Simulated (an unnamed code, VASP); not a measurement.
One calculation of CdS, two programs

POSCAR

```
CdS
1.0
    0.0000000000      3.2665289966      2.3094360006
    3.2665289966      0.0000000000      2.3094360006
    3.2665289966      3.2665289966      0.0000000000
Cd S
1 1
Direct
    0.0000000000      0.0000000000      0.0000000000
    0.7500000000      0.7500000000      0.7500000000
```

File INCAR.step1:

```
SYSTEM = CdS
PREC = Accurate ; ENCUT = 520
ISMEAR = 0 ; SIGMA = 0.05
LREAL = .FALSE. ; LASPH = .TRUE.
NELM = 60 ; NBANDS = 16
GGA = PE ; ALGO = Normal
EDIFF = 1E-4 ; LWAVE = .TRUE.
LCHARG = .FALSE.
```

INCAR.step2

```
SYSTEM = CdS
PREC = Accurate ; ENCUT = 520
EDIFF = 1E-7 ; ISMEAR = 0
SIGMA = 0.05 ; LREAL = .FALSE.
LASPH = .TRUE. ; NELM = 60
ALGO = Normal ; ISIF = 2
LWAVE = .FALSE. ; LCHARG = .FALSE.
METAGGA = R2SCAN ; LMIXTAU = .TRUE.
NBANDS = 16 ; ISTART = 1
```

Contents of KPOINTS:

```
Automatic mesh
0
G
  10 10 10
  0 0 0
```

Input for the unnamed code:

```yaml
crystal:
  lattice:
    - [0.0, 3.2665289966, 2.3094360006]
    - [3.2665289966, 0.0, 2.3094360006]
    - [3.2665289966, 3.2665289966, 0.0]
  atoms:
    - { symbol: Cd, position: [0.0, 0.0, 0.0] }
    - { symbol: S, position: [0.75, 0.75, 0.75] }
basis:
  ecutwfc: 500
kpoints:
  mp_grid: { grid: [10, 10, 10] }
hamiltonian:
  xc: r2scan
scf:
  occupations: { method: gaussian, width: 0.05 }
output:
  forces: true
  stress: true
  eigenvalues: true
```

Alike in both runs: task single point; functional r2SCAN; k mesh 10 × 10 × 10; occupations gaussian, width 0.05 eV; no spin polarisation.

```csv
,VASP,unnamed code
version,VASP 6.6.1,unnamed code
potentials or method,"VASP PAW PBE potentials, release 64 (Cd, S)","scalar-relativistic, plane waves, PAW"
plane-wave cutoff (eV),520,500
valence electrons in the cell,18,26
```

|  | VASP | unnamed code | unnamed code less VASP |
| --- | --- | --- | --- |
| gap on the k mesh at the Fermi level (eV) | 1.11 | 1.11 | +0.002 |
| least direct gap on the mesh (eV) | 1.11 | 1.11 | +0.002 |
| pressure (GPa) | -1.3 | -1.6 | -0.31 |
| traceless stress, the component that is largest in VASP (GPa) | 2.36 | 2.44 | +0.081 |

VASP's potentials were made for PBE, not for r2SCAN. The functional is the same, so the differences come from potentials, cutoffs and numerics. VASP's potentials hold 18 valence electrons a cell and the unnamed code's 26, so a difference there can come from the potentials and not from the codes.

Cost of the runs:

- unnamed code: 16 s of wall time on 1 thread of an Arm Neoverse V1, started by `dft run input.yaml --threads 1 --pin off --max-ram 2560MiB --backend cpu --events-out ev --progress --plain --runs-dir out`.

Each run was timed once on a shared host, so it is rough. A time includes anything else that the run computed. The unnamed code was a development build. These times show the scale of the cost.
